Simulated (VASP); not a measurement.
Set up this calculation in VASP 6.6.1, as the native input.

| Quantity | Value |
| --- | --- |
| Task | single point |
| Functional | PBEsol |
| Potentials or basis | VASP PAW PBE potentials, release 64 (Mg, O) |
| Cutoff | 600 eV |
| k mesh | 10 × 10 × 3 |
| Occupations | gaussian, width 0.05 eV |
| Spin | no spin polarisation |
| Dipole correction | no |
| Further INCAR settings | ALGO = Normal; EDIFF = 1e-06; NBANDS = 31 |

The structure of MgO2 lies in POSCAR:

```
MgO2
1.0
   -1.5839843869     -2.7435414365      0.0000000000
    1.5839843869     -2.7435414365      0.0000000000
    0.0000000000     -3.0483793739     10.3706364890
Mg O
3 6
Direct
    0.5370555556      0.5370555556      0.8333000000
    0.2407592593      0.2407592593      0.1666333333
    0.3889074074      0.3889074074      0.4999666667
    0.8541755347      0.8541755347      0.2624840376
    0.0023236828      0.0023236828      0.5958173709
    0.1504718310      0.1504718310      0.9291507043
    0.7754911320      0.7754911320      0.4041159624
   -0.0763607199     -0.0763607199      0.7374492957
    0.6273429839      0.6273429839      0.0707826291
```

This cell differs from its parent crystal: the part above a cut slid along it.

The input as run:

INCAR

```
PREC = Accurate
ENCUT = 600
EDIFF = 1E-6
ISMEAR = 0
SIGMA = 0.05
LREAL = False
LASPH = True
NELM = 120
ALGO = Normal
ISIF = 2
LWAVE = False
LCHARG = False
GGA = PS
NBANDS = 31
GGA_COMPAT = False
```

KPOINTS

```
regular mesh
0
Gamma
  10 10 3
```

Potentials or basis: VASP PAW PBE potentials, release 64 (Mg, O).

The run is started by

```bash
$ cat potpaw_PBE.64/Mg/POTCAR potpaw_PBE.64/O/POTCAR > POTCAR
$ mpirun -np 1 vasp_std > vasp.out
```

It gave:

```json
{
 "Pressure": "-0.2 GPa",
 "Largest force": "1.152 eV/Å",
 "Band gap on the k mesh": "zero (bands 21 and 22 overlap by 0.26 eV)"
}
```

Caveat: the cell differs from its parent crystal (the part above a cut slid along it); semilocal functionals underestimate gaps, and a narrow one can read as zero; the PAW data sets were made with another functional, which shifts forces and pressure a little.

Run time: 7.3 min on 1 thread of Oxide Virtual Turin-like Processor, on a shared host, peak memory 0.35 GiB.
